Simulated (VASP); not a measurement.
**VN2: single point with PBEsol**

The system is VN2.

```
V N
1.0
    -2.00471    2.00471    2.77261
     2.00471   -2.00471    2.77261
     2.00471    2.00471   -2.77261
V N
2 4
Cartesian
  0.0000 0.0000 1.3863
  0.0000 0.0000 4.1589
  2.4628 0.4581 0.0000
  1.5466 0.4581 2.7726
  -0.4581 1.5466 2.7726
  0.4581 1.5466 0.0000
```

This cell differs from its parent crystal: ratio of the length along z to the lengths across it x 1.2, volume and fractional coordinates fixed.

* Program: VASP 6.6.1
* Task: single point
* Functional: PBEsol
* Potentials or basis: VASP PAW PBE potentials, release 64 (V_sv, N)
* Cutoff: 520 eV
* k mesh: 18 × 18 × 18
* Occupations: gaussian, width 0.15 eV
* Spin: no spin polarisation

* Pressure: 13.6 GPa
* Largest force: 1.433 eV/Å
* Band gap on the k mesh: zero (bands 23 and 24 overlap by 0.94 eV)

Forces in eV/Å, atoms in the order of the input:
```
V    0.000  0.000  0.000
V    0.000  0.000  0.000
N    1.013  1.013  0.000
N   -1.013  1.013  0.000
N   -1.013 -1.013  0.000
N    1.013 -1.013  0.000
```

Stress tensor (GPa, compression positive):
```
 45.46   0.00   0.00
  0.00  45.46   0.00
  0.00   0.00 -50.12
```

Levels at points of the mesh, in eV from the Fermi level:
```csv
k point,band 20,band 21,band 22,band 23,band 24,band 25,band 26,band 27
"(0.00, 0.00, 0.00)",-3.00,-2.36,-2.36,-1.04,0.65,0.76,0.76,1.48
"(0.50, 0.00, 0.00)",-3.22,-2.79,-2.79,0.48,0.48,0.80,0.80,0.93
"(0.50, 0.50, 0.00)",-3.99,-2.46,-2.23,-0.44,0.52,1.00,1.51,1.63
"(0.50, 0.50, 0.50)",-3.18,-3.18,-1.43,-0.73,0.60,0.90,1.04,1.75
```

Run time: 6.2 min on 1 thread of Intel(R) Xeon(R) 6975P-C (Granite Rapids), with other jobs on the host, peak memory 0.59 GiB.

Caveat: the stress differs along the axes, from -50 to 45 GPa; the PAW data sets were made with another functional, which shifts forces and pressure a little; the run has no spin polarisation.
